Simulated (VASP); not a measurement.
# Nb (Im-3m) in VASP: single point with LDA

Aim: the single point of Nb with LDA.

All numbers are computed with VASP 6.6.1; they aren't measurements. Logs are shortened: lines on timing, memory, paths and dates and some standing lists are left out, and cuts for length are marked.

### Step 1. The cell of the first run

The structure is cubic, space group Im-3m (No. 229). The conventional cell has a = 3.248 Å, b = 3.248 Å, c = 3.248 Å, α = 90.00°, β = 90.00°, γ = 90.00°. Within 3.7 Å of Nb (site symmetry m-3m) lie 14 Nb at 2.81 to 3.25 Å.

### Step 2. Single point, LDA

File INCAR:

```
SYSTEM = Nb
PREC = Accurate
ENCUT = 500
EDIFF = 1E-6
ISMEAR = 0
SIGMA = 0.1
LREAL = .FALSE.
LASPH = .TRUE.
NELM = 120
ALGO = Normal
ISIF = 2
LWAVE = .FALSE.
LCHARG = .FALSE.
GGA = CA
NBANDS = 12
GGA_COMPAT = .FALSE.
```

File KPOINTS:

```
Automatic mesh
0
G
  18 18 18
  0 0 0
```

File POSCAR:

```
Nb
1.0
   -1.6238343916      1.6238343916      1.6238343916
    1.6238343916     -1.6238343916      1.6238343916
    1.6238343916      1.6238343916     -1.6238343916
Nb
1
Direct
    0.0000000000      0.0000000000      0.0000000000
```

Potentials or basis: VASP PAW LDA potentials, release 64 (Nb_sv).

Command:

```sh
$ cat potpaw_LDA.64/Nb_sv/POTCAR > POTCAR
$ mpirun -np 1 vasp_std > vasp.out
```

OUTCAR:

```text
SYSTEM = Nb
   PREC = Accurate
   ENCUT = 500
   EDIFF = 1E-6
   ISMEAR = 0
   LREAL = .FALSE.
   LASPH = .TRUE.
   NELM = 120
   ISIF = 2
   GGA = CA

 ion  position               nearest neighbor table
   1  0.000  0.000  0.000-

  LATTYP: Found a body centered cubic cell.
 ALAT       =     3.2476687832

  Lattice vectors:

 A1 = (  -1.6238343916,   1.6238343916,   1.6238343916)
 A2 = (   1.6238343916,  -1.6238343916,   1.6238343916)
 A3 = (   1.6238343916,   1.6238343916,  -1.6238343916)

Analysis of symmetry for initial positions (statically):
=====================================================================
 Subroutine PRICEL returns:
 Original cell was already a primitive cell.

 Routine SETGRP: Setting up the symmetry group for a
 body centered cubic supercell.

 Subroutine GETGRP returns: Found 48 space group operations
 (whereof 48 operations were pure point group operations)
 out of a pool of 48 trial point group operations.

The static configuration has the point symmetry O_h .

Analysis of symmetry for dynamics (positions and initial velocities):
=====================================================================
 Subroutine PRICEL returns:
 Original cell was already a primitive cell.

 Routine SETGRP: Setting up the symmetry group for a
 body centered cubic supercell.

 Subroutine GETGRP returns: Found 48 space group operations
 (whereof 48 operations were pure point group operations)
 out of a pool of 48 trial point group operations.

The dynamic configuration has the point symmetry O_h .

 Subroutine INISYM returns: Found 48 space group operations
 (whereof 48 operations are pure point group operations),
 and found     1 'primitive' translations

----------------------------------------------------------------------------------------

                                     Primitive cell

  volume of cell :      17.1272

  direct lattice vectors                    reciprocal lattice vectors
    -1.623834392  1.623834392  1.623834392     0.000000000  0.307913173  0.307913173
     1.623834392 -1.623834392  1.623834392     0.307913173  0.000000000  0.307913173
     1.623834392  1.623834392 -1.623834392     0.307913173  0.307913173  0.000000000

  length of vectors
     2.812563669  2.812563669  2.812563669     0.435454985  0.435454985  0.435454985

  position of ions in fractional coordinates (direct lattice)
     0.000000000  0.000000000  0.000000000

  ion indices of the primitive-cell ions
   primitive index   ion index
                 1           1

----------------------------------------------------------------------------------------

 KPOINTS: Automatic mesh

Automatic generation of k-mesh.
 Grid dimensions read from file:
 generate k-points for:   18   18   18

 Generating k-lattice:

  Cartesian coordinates                     Fractional coordinates (reciprocal lattice)
     0.000000000  0.017106287  0.017106287     0.055555556  0.000000000  0.000000000
     0.017106287  0.000000000  0.017106287     0.000000000  0.055555556  0.000000000
     0.017106287  0.017106287  0.000000000     0.000000000  0.000000000  0.055555556

  Length of vectors
     0.024191944  0.024191944  0.024191944

  Shift w.r.t. Gamma in fractional coordinates (k-lattice)
     0.000000000  0.000000000  0.000000000

 Subroutine IBZKPT returns following result:
 ===========================================

 Found    195 irreducible k-points:

 Following reciprocal coordinates:
            Coordinates               Weight
  0.000000  0.000000  0.000000      1.000000
  0.055556  0.000000  0.000000     12.000000
  0.111111  0.000000  0.000000     12.000000
  0.166667  0.000000  0.000000     12.000000
  0.222222  0.000000  0.000000     12.000000
  0.277778  0.000000  0.000000     12.000000
[... 16 lines left out ...]
  0.333333  0.111111 -0.000000     48.000000
  0.388889  0.111111  0.000000     48.000000
 [... further k-points ...]
   k-points           NKPTS =    195   k-points in BZ     NKDIM =    195   number of bands    NBANDS=     12
   number of dos      NEDOS =    301   number of ions     NIONS =      1
   total plane-waves  NPLWV =  13824
   dimension x,y,z NGX =    24 NGY =   24 NGZ =   24
   dimension x,y,z NGXF=    48 NGYF=   48 NGZF=   48
   ions per type =               1
   NGX,Y,Z   is equivalent  to a cutoff of  14.19, 14.19, 14.19 a.u.
   NGXF,Y,Z  is equivalent  to a cutoff of  28.37, 28.37, 28.37 a.u.
 SYSTEM =  Nb
   PREC   = accura    normal or accurate (medium, high low for compatibility)
   ISTART =      0    job   : 0-new  1-cont  2-samecut
   ICHARG =      2    charge: 1-file 2-atom 10-const
   ISPIN  =      1    spin polarized calculation?
   LNONCOLLINEAR =      F non collinear calculations
   LSORBIT =      F    spin-orbit coupling
   LASPH  =      T    aspherical Exc in radial PAW
   ENCUT  =  500.0 eV  36.75 Ry    6.06 a.u.   5.13  5.13  5.13*2*pi/ulx,y,z
   NELM   =    120;   NELMIN=  2; NELMDL= -5     # of ELM steps
   EDIFF  = 0.1E-05   stopping-criterion for ELM
   LREAL  =      F    real-space projection
   EDIFFG = 0.1E-04   stopping-criterion for IOM
   NSW    =      0    number of steps for IOM
   IBRION =     -1    ionic relax: 0-MD 1-quasi-New 2-CG
   NFREE  =      0    steps in history (QN), initial steepest desc. (CG)
   ISIF   =      2    stress and relaxation
   ISYM   =      2    0-nonsym 1-usesym 2-fastsym
   POTIM  = 0.5000    time-step for ionic-motion
   TEBEG  =    0.0;   TEEND  =   0.0 temperature during run
   PSTRESS=    0.0 pullay stress
   NELECT =      13.0000    total number of electrons
   NUPDOWN=      -1.0000    fix difference up-down
   EMIN   =  10.00;   EMAX   =-10.00  energy-range for DOS
   EFERMI =   0.00;   METHOD = LEGACY
   ISMEAR =     0;   SIGMA  =   0.10  broadening in eV -4-tet -1-fermi 0-gaus
   EFERMI_NEDOS =   21; number of points for ismear=-14 and -15
   IALGO  =     38    algorithm
   IMIX   =      4    mixing-type and parameters
     AMIX     =   0.40;   BMIX     =  1.00
     AMIX_MAG =   1.60;   BMIX_MAG =  1.00
  volume/ion in A,a.u.               =      17.13       115.58
  Fermi-wavevector in a.u.,A,eV,Ry     =   1.493348  2.822018 30.342173  2.230087
  Thomas-Fermi vector in A             =   2.605760
   LORBIT       =      0    0 simple, 1 ext, 2 COOP (PROOUT), +10 PAW based schemes
   GGA     = CA    functional components
   LHFCALC =     F    Hartree Fock is set to
   AEXX    =    0.0000 exact exchange contribution
   IVDW    =     0    specifies the selected vdW correction
   LEPSILON=     F    determine dielectric tensor
   LRPA    =     F    only Hartree local field effects (RPA)
 non-spin polarized calculation
 Gauss-broadening in eV      SIGMA  =   0.10
  energy-cutoff  :      500.00
  volume of cell :       17.13
 maximum number of plane-waves:       466
 NGX is ok and might be reduce to    24

 number of electron      13.0000001 magnetization

 Free energy of the ion-electron system (eV)
  ---------------------------------------------------
  ext. energy  EPLUGINS =         0.00000000
  ---------------------------------------------------
  free energy    TOTEN  =       -11.25849588 eV

  energy without entropy =      -11.25084776  energy(sigma->0) =      -11.25467182

 E-fermi :  11.7083     XC(G=0): -12.9760

 val. band max:       11.7075586876   @ k =  -0.1111   0.1667   0.0556
 cond. band min:      11.7122339412   @ k =   0.1111   0.0000   0.0000
 fundamental gap:      0.0046752535
 Fermi energy:        11.7082770283

 k-point     1 :       0.0000    0.0000    0.0000
  band No.  band energies     occupation
      1     -42.3000      2.00000
      2     -17.6297      2.00000
      3     -17.6297      2.00000
      4     -17.6297      2.00000
      5       5.7046      2.00000
      6      12.0332      0.00000
      7      12.0332      0.00000
      8      12.0332      0.00000
      9      15.1069      0.00000
     10      15.1069      0.00000
     11      26.0855      0.00000
     12      26.0855      0.00000

 k-point     2 :       0.0556    0.0000    0.0000
  band No.  band energies     occupation
      1     -42.2910      2.00000
      2     -17.6827      2.00000
      3     -17.6456      2.00000
      4     -17.6302      2.00000
      5       5.8411      2.00000
      6      11.9478      0.00071
      7      12.0142      0.00002
      8      12.1643      0.00000
      9      14.9703      0.00000
     10      15.1063      0.00000
     11      26.2023      0.00000
     12      26.3207      0.00000

 k-point     3 :       0.1111    0.0000    0.0000
  band No.  band energies     occupation
      1     -42.2650      2.00000
      2     -17.8332      2.00000
      3     -17.6909      2.00000
      4     -17.6317      2.00000
      5       6.2304      2.00000
      6      11.7122      0.95537
      7      11.9335      0.00145
      8      12.5527      0.00000
      9      14.6813      0.00000
     10      15.1119      0.00000
     11      26.4952      0.00000
     12      27.0029      0.00000
[... 286 lines left out ...]
 k-point    23 :       0.3333    0.1111   -0.0000
  band No.  band energies     occupation
      1     -42.0183      2.00000
      2     -19.0285      2.00000
      3     -18.1282      2.00000
      4     -17.7141      2.00000
      5       8.3058      2.00000
      6      10.1560      2.00000
      7      12.3807      0.00000
      8      14.8904      0.00000
      9      15.9686      0.00000
     10      18.0017      0.00000
     11      24.6873      0.00000
     12      25.6992      0.00000

 k-point    24 :       0.3889    0.1111    0.0000
  band No.  band energies     occupation
      1     -41.9925      2.00000
      2     -19.1390      2.00000
      3     -18.1805      2.00000
      4     -17.7168      2.00000
      5       8.1852      2.00000
      6      10.0275      2.00000
      7      13.0108      0.00000
      8      15.0159      0.00000
      9      16.1933      0.00000
     10      18.9016      0.00000
     11      24.1598      0.00000
     12      24.7452      0.00000

 [... further k-points ...]

------------------------ aborting loop because EDIFF is reached ----------------------------------------

  FORCE on cell =-STRESS in cart. coord.  units (eV):
  Direction    XX          YY          ZZ          XY          YZ          ZX
  --------------------------------------------------------------------------------------
  -------------------------------------------------------------------------------------
  Total       -0.0240021     -0.0240021     -0.0240021      0.0000000      0.0000000      0.0000000
  in kB       -2.2452992     -2.2452992     -2.2452992      0.0000000      0.0000000      0.0000000
  external PRESSURE =      -2.2452992 kB  Pullay stress =       0.0000000 kB

 VOLUME and BASIS-vectors are now :
 -----------------------------------------------------------------------------
  energy-cutoff  :      500.00
  volume of cell :       17.13
      direct lattice vectors                 reciprocal lattice vectors
    -1.623834392  1.623834392  1.623834392     0.000000000  0.307913173  0.307913173
     1.623834392 -1.623834392  1.623834392     0.307913173  0.000000000  0.307913173
     1.623834392  1.623834392 -1.623834392     0.307913173  0.307913173  0.000000000

 POSITION                                       TOTAL-FORCE (eV/Angst)
 -----------------------------------------------------------------------------------
      0.00000      0.00000      0.00000         0.000000     -0.000000     -0.000000
 -----------------------------------------------------------------------------------
    total drift:                                0.000000      0.000000      0.000000

  FREE ENERGIE OF THE ION-ELECTRON SYSTEM (eV)
  ---------------------------------------------------
  free  energy   TOTEN  =       -11.2584958801 eV

  energy  without entropy=      -11.2508477630  energy(sigma->0) =      -11.25467182
```

Wall time 26 s (1 thread of Intel Xeon (Emerald Rapids), shared host); peak memory 0.16 GiB.

What came out:

* Free energy: -11.2585 eV
* Pressure: -0.2 GPa
* Band gap on the k mesh: zero (an odd number of electrons rules out a gap without spin polarisation)
